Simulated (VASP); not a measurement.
# PrW2I2 (Pmmm) in VASP: single point with PBE

Aim: the single point of PrW2I2 with PBE.

Program: VASP 6.6.1. These are calculated values, not measurements. Logs are shortened: lines on timing, memory, paths and dates and some standing lists are left out, and cuts for length are marked.

**1. The cell of the first run**

Symmetry: Pmmm, No. 47, orthorhombic system. Conventional cell: a = 3.398 Å, b = 5.096 Å, c = 9.920 Å, α = 90.00°, β = 90.00°, γ = 90.00°. Within 4.1 Å of Pr (site symmetry mmm) lie 2 I at 3.09 Å and 2 Pr at 3.40 Å. W (site symmetry mm2) has 1 W at 2.26 Å and 2 I at 2.65 Å within 3.0 Å. I (site symmetry mm2) has 2 W at 2.65 Å and 1 Pr at 3.09 Å and 2 I at 3.40 Å within 3.5 Å.

The cell was built from a structure type or drawn by symmetry, and may not be a known phase.

**2. Single point, PBE**

The input, INCAR:

```
ALGO = Normal
EDIFF = 1E-6
ENCUT = 500
GGA = PE
GGA_COMPAT = False
ISIF = 2
ISMEAR = 0
LASPH = True
LCHARG = False
LMAXMIX = 6
LREAL = False
LWAVE = False
NBANDS = 34
NELM = 200
PREC = Accurate
SIGMA = 0.2
```

The input, KPOINTS:

```
k-points
0
Gamma
  3 3 2
```

The input, POSCAR:

```
PrW2I2
1.0
    3.3984784475      0.0000000000      0.0000000000
    0.0000000000      5.0959518616      0.0000000000
    0.0000000000      0.0000000000      9.9196176285
Pr W I
1 2 2
Direct
    0.0000000000      0.0000000000      0.0000000000
    0.0000000000      0.5000000000      0.3862723609
    0.0000000000      0.5000000000      0.6137276391
    0.0000000000      0.0000000000      0.3113659786
    0.0000000000      0.0000000000      0.6886340214
```

Potentials or basis: VASP PAW PBE potentials, release 64 (Pr_3, W_sv, I), 4f in core.

Run with:

```console
$ cat potpaw_PBE.64/Pr_3/POTCAR potpaw_PBE.64/W_sv/POTCAR potpaw_PBE.64/I/POTCAR > POTCAR
$ mpirun -np 1 vasp_std > vasp.out
```

OUTCAR:

```text
EDIFF = 1E-6
   ENCUT = 500
   GGA = PE
   ISIF = 2
   ISMEAR = 0
   LASPH = True
   LREAL = False
   NELM = 200
   PREC = Accurate

 ion  position               nearest neighbor table
   1  0.000  0.000  0.000-   4 3.09   5 3.09
   2  0.000  0.500  0.386-   3 2.26   4 2.65   4 2.65
   3  0.000  0.500  0.614-   2 2.26   5 2.65   5 2.65
   4  0.000  0.000  0.311-   2 2.65   2 2.65   1 3.09
   5  0.000  0.000  0.689-   3 2.65   3 2.65   1 3.09

  LATTYP: Found a simple orthorhombic cell.
 ALAT       =     3.3984784475
 B/A-ratio  =     1.4994804117
 C/A-ratio  =     2.9188408230

  Lattice vectors:

 A1 = (   3.3984784475,   0.0000000000,   0.0000000000)
 A2 = (   0.0000000000,   5.0959518616,   0.0000000000)
 A3 = (   0.0000000000,   0.0000000000,   9.9196176285)

Analysis of symmetry for initial positions (statically):
=====================================================================
 Subroutine PRICEL returns:
 Original cell was already a primitive cell.

 Routine SETGRP: Setting up the symmetry group for a
 simple orthorhombic supercell.

 Subroutine GETGRP returns: Found  8 space group operations
 (whereof  8 operations were pure point group operations)
 out of a pool of  8 trial point group operations.

The static configuration has the point symmetry D_2h.

Analysis of symmetry for dynamics (positions and initial velocities):
=====================================================================
 Subroutine PRICEL returns:
 Original cell was already a primitive cell.

 Routine SETGRP: Setting up the symmetry group for a
 simple orthorhombic supercell.

 Subroutine GETGRP returns: Found  8 space group operations
 (whereof  8 operations were pure point group operations)
 out of a pool of  8 trial point group operations.

The dynamic configuration has the point symmetry D_2h.

 Subroutine INISYM returns: Found  8 space group operations
 (whereof  8 operations are pure point group operations),
 and found     1 'primitive' translations

----------------------------------------------------------------------------------------

                                     Primitive cell

  volume of cell :     171.7927

[... 73 lines left out ...]
   LSORBIT =      F    spin-orbit coupling
   LASPH  =      T    aspherical Exc in radial PAW
   ENCUT  =  500.0 eV  36.75 Ry    6.06 a.u.   6.20  9.29 18.09*2*pi/ulx,y,z
   NELM   =    200;   NELMIN=  2; NELMDL= -5     # of ELM steps
   EDIFF  = 0.1E-05   stopping-criterion for ELM
   LREAL  =      F    real-space projection
   EDIFFG = 0.1E-04   stopping-criterion for IOM
   NSW    =      0    number of steps for IOM
   IBRION =     -1    ionic relax: 0-MD 1-quasi-New 2-CG
   NFREE  =      0    steps in history (QN), initial steepest desc. (CG)
   ISIF   =      2    stress and relaxation
   ISYM   =      2    0-nonsym 1-usesym 2-fastsym
   POTIM  = 0.5000    time-step for ionic-motion
   TEBEG  =    0.0;   TEEND  =   0.0 temperature during run
   PSTRESS=    0.0 pullay stress
   NELECT =      53.0000    total number of electrons
   NUPDOWN=      -1.0000    fix difference up-down
   EMIN   =  10.00;   EMAX   =-10.00  energy-range for DOS
   EFERMI =   0.00;   METHOD = LEGACY
   ISMEAR =     0;   SIGMA  =   0.20  broadening in eV -4-tet -1-fermi 0-gaus
   EFERMI_NEDOS =   21; number of points for ismear=-14 and -15
   IALGO  =     38    algorithm
   IMIX   =      4    mixing-type and parameters
     AMIX     =   0.40;   BMIX     =  1.00
     AMIX_MAG =   1.60;   BMIX_MAG =  1.00
  volume/ion in A,a.u.               =      34.36       231.86
  Fermi-wavevector in a.u.,A,eV,Ry     =   1.106195  2.090406 16.649019  1.223668
  Thomas-Fermi vector in A             =   2.242693
   LORBIT       =      0    0 simple, 1 ext, 2 COOP (PROOUT), +10 PAW based schemes
   GGA     = PE    functional components
   LHFCALC =     F    Hartree Fock is set to
   AEXX    =    0.0000 exact exchange contribution
   IVDW    =     0    specifies the selected vdW correction
   LEPSILON=     F    determine dielectric tensor
   LRPA    =     F    only Hartree local field effects (RPA)
 non-spin polarized calculation
 Gauss-broadening in eV      SIGMA  =   0.20
  energy-cutoff  :      500.00
  volume of cell :      171.79
 maximum number of plane-waves:      4379
 NGX is ok and might be reduce to    28
   NGX = 13   NGY = 19   NGZ = 37

 number of electron      52.9999996 magnetization

 Free energy of the ion-electron system (eV)
  ---------------------------------------------------
  ext. energy  EPLUGINS =         0.00000000
  ---------------------------------------------------
  free energy    TOTEN  =       -27.18816425 eV

  energy without entropy =      -27.04539415  energy(sigma->0) =      -27.11677920

 E-fermi :   4.9171     XC(G=0):  -9.1473

 val. band max:        4.8960478070   @ k =   0.3333   0.0000   0.0000
 cond. band min:       4.9556646553   @ k =   0.0000   0.3333   0.0000
 fundamental gap:      0.0596168483
 Fermi energy:         4.9171367147

 k-point     1 :       0.0000    0.0000    0.0000
  band No.  band energies     occupation
      1     -69.0137      2.00000
      2     -68.7574      2.00000
      3     -34.1121      2.00000
      4     -33.5498      2.00000
      5     -33.2767      2.00000
      6     -33.0638      2.00000
[... 285 lines left out ...]
     33       7.2788      0.00000
     34       7.6572      0.00000

------------------------ aborting loop because EDIFF is reached ----------------------------------------

  FORCE on cell =-STRESS in cart. coord.  units (eV):
  Direction    XX          YY          ZZ          XY          YZ          ZX
  --------------------------------------------------------------------------------------
  -------------------------------------------------------------------------------------
  Total        0.0814145      0.0328750      1.4796629     -0.0000000      0.0000000      0.0000000
  in kB        0.7592902      0.3065995     13.7996664     -0.0000000      0.0000000      0.0000000
  external PRESSURE =       4.9551854 kB  Pullay stress =       0.0000000 kB

 VOLUME and BASIS-vectors are now :
 -----------------------------------------------------------------------------
  energy-cutoff  :      500.00
  volume of cell :      171.79
      direct lattice vectors                 reciprocal lattice vectors
     3.398478448  0.000000000  0.000000000     0.294249328  0.000000000  0.000000000
     0.000000000  5.095951862  0.000000000     0.000000000  0.196234193  0.000000000
     0.000000000  0.000000000  9.919617628     0.000000000  0.000000000  0.100810337

 POSITION                                       TOTAL-FORCE (eV/Angst)
 -----------------------------------------------------------------------------------
      0.00000      0.00000      0.00000        -0.000000      0.000000      0.000000
      0.00000      2.54798      3.83167        -0.000000      0.000000     -0.283512
      0.00000      2.54798      6.08794         0.000000      0.000000      0.283512
      0.00000      0.00000      3.08863        -0.000000     -0.000000     -0.017161
      0.00000      0.00000      6.83099        -0.000000      0.000000      0.017161
 -----------------------------------------------------------------------------------
    total drift:                                0.000000      0.000000      0.000000

  FREE ENERGIE OF THE ION-ELECTRON SYSTEM (eV)
  ---------------------------------------------------
  free  energy   TOTEN  =       -27.1881642456 eV

  energy  without entropy=      -27.0453941476  energy(sigma->0) =      -27.11677920
```

stdout:

```text
POSCAR found type information on POSCAR PrW I
 POSCAR found :  3 types and       5 ions
 scaLAPACK will be used
 LDA part: xc-table for (Slater+PW92), standard interpolation
 POSCAR, INCAR and KPOINTS ok, starting setup
 FFT: planning ... GRIDC
 FFT: planning ... GRID_SOFT
 FFT: planning ... GRID
 WAVECAR not read
 entering main loop
```

It took 27 s on 1 thread of AMD EPYC 9R45 (Zen 5), shared host; peak memory 0.26 GiB.

Results:

- Free energy: -27.1882 eV
- Pressure: 0.5 GPa
- Largest force: 0.284 eV/Å
- Band gap on the k mesh: zero (an odd number of electrons rules out a gap without spin polarisation)

Forces in eV/Å, atoms in the order of the input:
```
Pr   0.000  0.000  0.000
W    0.000  0.000 -0.284
W    0.000  0.000  0.284
I    0.000  0.000 -0.017
I    0.000  0.000  0.017
```

Caveat: the k points lie up to 0.62 Å⁻¹ apart, too coarse for converged energies and pressures of a metal; spin-orbit coupling is left out, which moves the levels of the heavy elements; the 4f electrons are frozen in the core, so they carry no moment and show no levels; an odd number of electrons without spin polarisation forces a metal; a magnetic or distorted state may lie lower; the run has no spin polarisation.
